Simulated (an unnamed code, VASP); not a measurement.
**Zn2SnN2: VASP beside the unnamed code**

```
CELL_PARAMETERS angstrom
4.10157 0.00000 0.00000
-2.05079 3.55207 0.00000
0.00000 0.00000 6.24152
ATOMIC_POSITIONS crystal
Zn 0.66667 0.33333 0.25334
Zn 0.66667 0.33333 0.74666
Sn 0.00000 0.00000 0.00000
N 0.33333 0.66667 0.67608
N 0.33333 0.66667 0.32392
```

Alike in both runs: task relaxation of cell and atoms; functional PBE; k mesh 6 × 6 × 4; occupations gaussian, width 0.1 eV; no spin polarisation.

```csv
,VASP,unnamed code
version,VASP 6.6.1,unnamed code
potentials or method,"VASP PAW PBE potentials, release 64 (Zn, Sn_d, N), cutoff 600 eV","scalar-relativistic, plane waves, PAW"
valence electrons in the cell,48,48
```

The unnamed code gave:

- gap on the k mesh at the Fermi level, each at its own relaxed structure (eV): none
- relaxed volume (Å³/atom): 14.68
- relaxed cell length with the largest relative difference (Å): 3.245

**Question.** Which values does VASP return?

**Answer.** gap on the k mesh at the Fermi level, each at its own relaxed structure (eV): none; relaxed volume (Å³/atom): 14.72; relaxed cell length with the largest relative difference (Å): 3.251.

A gap of «none» marks a metal or a gap that the smearing closes.

Noted on VASP's run: the volume moved by over 15 %.

Run times:

|  | VASP | unnamed code |
| --- | --- | --- |
| wall time | not given | 100 s |
| run on | 1 core | 1 thread |
| processor | AMD EPYC 7R13 (Zen 3) | Intel Xeon Platinum 8259CL (Skylake/Cascade Lake) |
| launch command | `mpirun -np 1 vasp_std > vasp.out` | `dft run input.yaml --threads 1 --pin off --max-ram 2560MiB --backend cpu --events-out ev --progress --plain --runs-dir out` |

Each run was timed once on a shared host, so it is rough. The unnamed code's time covers its whole relaxation, of 16 steps. The unnamed code was a development build.
